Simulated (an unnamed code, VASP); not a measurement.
Two plane-wave programs on ZrS2

```
CELL_PARAMETERS angstrom
3.69138 0.00000 0.00000
-1.84569 3.19683 0.00000
0.00000 0.00000 6.04108
ATOMIC_POSITIONS crystal
Zr 0.00000 0.00000 0.00000
S 0.66667 0.33333 0.76209
S 0.33333 0.66667 0.23791
```

Alike in both runs: task single point; functional PBE0; k mesh 3 × 3 × 2; occupations fermi-dirac, width 0.02 eV; no spin polarisation.

|  | VASP | unnamed code |
| --- | --- | --- |
| version | VASP 6.6.1 | unnamed code |
| potentials or method | VASP PAW PBE potentials, release 64 (Zr_sv, S), cutoff 400 eV | plane waves, PAW |
| valence electrons in the cell | 24 | 24 |

The unnamed code gave:

```
gap on the k mesh at the Fermi level (eV) : 2.80
```

Q: Estimate VASP's values.

A: gap on the k mesh at the Fermi level (eV): 2.87.

The functional is the same, so the differences come from potentials, cutoffs and numerics.

The k mesh is coarse, so the values compare programs but aren't converged.
